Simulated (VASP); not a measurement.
Here is a VASP 6.6.1 calculation.

File INCAR:

```
SYSTEM = Al
PREC = Accurate
ENCUT = 520
EDIFF = 1E-6
ISMEAR = -1
SIGMA = 0.05
LREAL = Auto
LASPH = .TRUE.
NELM = 100
ALGO = Normal
ISIF = 2
LWAVE = .FALSE.
LCHARG = .FALSE.
GGA = PE
NBANDS = 62
```

KPOINTS

```
Automatic mesh
0
G
  2 2 1
  0 0 0
```

Contents of POSCAR:

```
Al
1.0
    8.5913470000      0.0000000000      0.0000000000
    4.2956740000      7.4403250000      0.0000000000
    0.0000000000      0.0000000000     15.6765370000
Al
28
Direct
    0.1111111000      0.1111111000      0.0637896000
    0.4444444000      0.1111111000      0.0637896000
    0.7777778000      0.1111111000      0.0637896000
    0.1111111000      0.4444444000      0.0637896000
    0.4444444000      0.4444444000      0.0637896000
    0.7777778000      0.4444444000      0.0637896000
    0.1111111000      0.7777778000      0.0637896000
    0.4444444000      0.7777778000      0.0637896000
    0.7777778000      0.7777778000      0.0637896000
   -0.1082743602      0.2207323408      0.2151603658
    0.2247199709      0.2214027718      0.2159670236
    0.5606231497      0.2204293536      0.2177641468
   -0.1096864836      0.5569737256      0.2138778332
    0.2288945739      0.5522206268      0.2154862862
    0.5606223869      0.5523225631      0.2176925208
   -0.1096901065      0.8860739242      0.2139822697
    0.2246860381      0.8871579391      0.2160853514
    0.5534917505      0.8899338297      0.2147505527
    0.0023627750     -0.0252618804      0.3616921529
    0.3122851710      0.0104774408      0.3772089030
    0.6559859313     -0.0010789113      0.3690391320
    0.0024436607      0.3559983091      0.3613642378
    0.3432245197      0.3333568834      0.3691376322
    0.6852343730      0.3240159640      0.3750311214
    0.0008141915      0.6661639625      0.3674584040
    0.3433923581      0.6564766940      0.3690981403
    0.6561524953      0.6782102968      0.3689800204
   -0.0185521431      0.1761978044      0.4924055795
```

Potentials or basis: VASP PAW PBE potentials, release 64 (Al).

Command:

```bash
$ cat potpaw_PBE.64/Al/POTCAR > POTCAR
$ mpirun -np 1 vasp_std > vasp.out
```

Predict the band gap on the k mesh.

zero (bands 42 and 43 overlap by 0.15 eV).

What does it give for the largest force?

0.072 eV/Å.

Forces on the atoms (eV/Å):
```
Al  -0.048  0.029  0.025
Al  -0.039 -0.034  0.033
Al   0.014  0.065 -0.010
Al   0.020 -0.043 -0.034
Al   0.054 -0.032  0.031
Al  -0.048 -0.048 -0.013
Al   0.047  0.003 -0.032
Al   0.008  0.053  0.032
Al   0.005  0.000 -0.072
Al   0.002  0.002  0.004
Al   0.004  0.002  0.010
Al  -0.003  0.006  0.009
Al   0.002 -0.004  0.009
Al  -0.004  0.003  0.004
Al  -0.004 -0.001  0.009
Al   0.005  0.003  0.008
Al   0.000 -0.004  0.008
Al  -0.002  0.001  0.003
Al   0.009  0.005 -0.005
Al   0.019 -0.013 -0.016
Al   0.006 -0.002  0.006
Al  -0.002 -0.010  0.004
Al  -0.007  0.000 -0.009
Al  -0.032  0.016 -0.016
Al   0.001 -0.004  0.003
Al  -0.004  0.007 -0.006
Al   0.003 -0.006  0.003
Al  -0.004  0.005  0.014
```

Caveat: the k points lie up to 0.42 Å⁻¹ apart; there is no dipole correction, which matters where the two faces differ.

Timing: the PBE single point behind this (28 atoms in its input) took 12 min of wall time on one MPI rank of Intel Xeon 8259CL. The host was shared with other jobs.
